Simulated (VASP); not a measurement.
## CuCl: single point with RPBE

The system is CuCl.

```xyz
2
Lattice="1.9053 1.1000 3.0543 -1.9053 1.1000 3.0543 0.0000 -2.2000 3.0543" Properties=species:S:1:pos:R:3 pbc="T T T"
Cu    0.0000    0.0000    0.1036
Cl    0.0000    0.0000    6.9244
```

```yaml
Program: VASP 6.6.1
Task: single point
Functional: RPBE
Potentials_or_basis: VASP PAW PBE potentials, release 64 (Cu, Cl)
Cutoff: 600 eV
k_mesh: 3 × 3 × 3
Occupations: gaussian, width 0.1 eV
Spin: no spin polarisation
```

```yaml
Pressure: 5.8 GPa
Largest_force: 0.013 eV/Å
Band_gap_on_the_k_mesh: 0.72 eV, direct
```

Forces in eV/Å, atoms in the order of the input:
```
Cu   0.000  0.000 -0.013
Cl   0.000  0.000  0.013
```

Stress tensor (GPa, compression positive):
```
5.77 0.00 0.00
0.00 5.77 0.00
0.00 0.00 5.98
```

Levels at points of the mesh, in eV from the valence-band top:
| k point | band 7 | band 8 | band 9 | band 10 | band 11 | band 12 |
| --- | --- | --- | --- | --- | --- | --- |
| (0.00, 0.00, 0.00) | -0.07 | 0.00 | 0.00 | 0.72 | 6.66 | 6.66 |

It took 17 s on 1 thread of Intel Xeon 8259CL (shared host), peak memory 0.16 GiB.

Caveat: the k points lie up to 0.67 Å⁻¹ apart; the PAW data sets were made with another functional, which shifts forces and pressure a little. Expect the measured gap to be larger: semilocal functionals such as RPBE lack the derivative discontinuity.
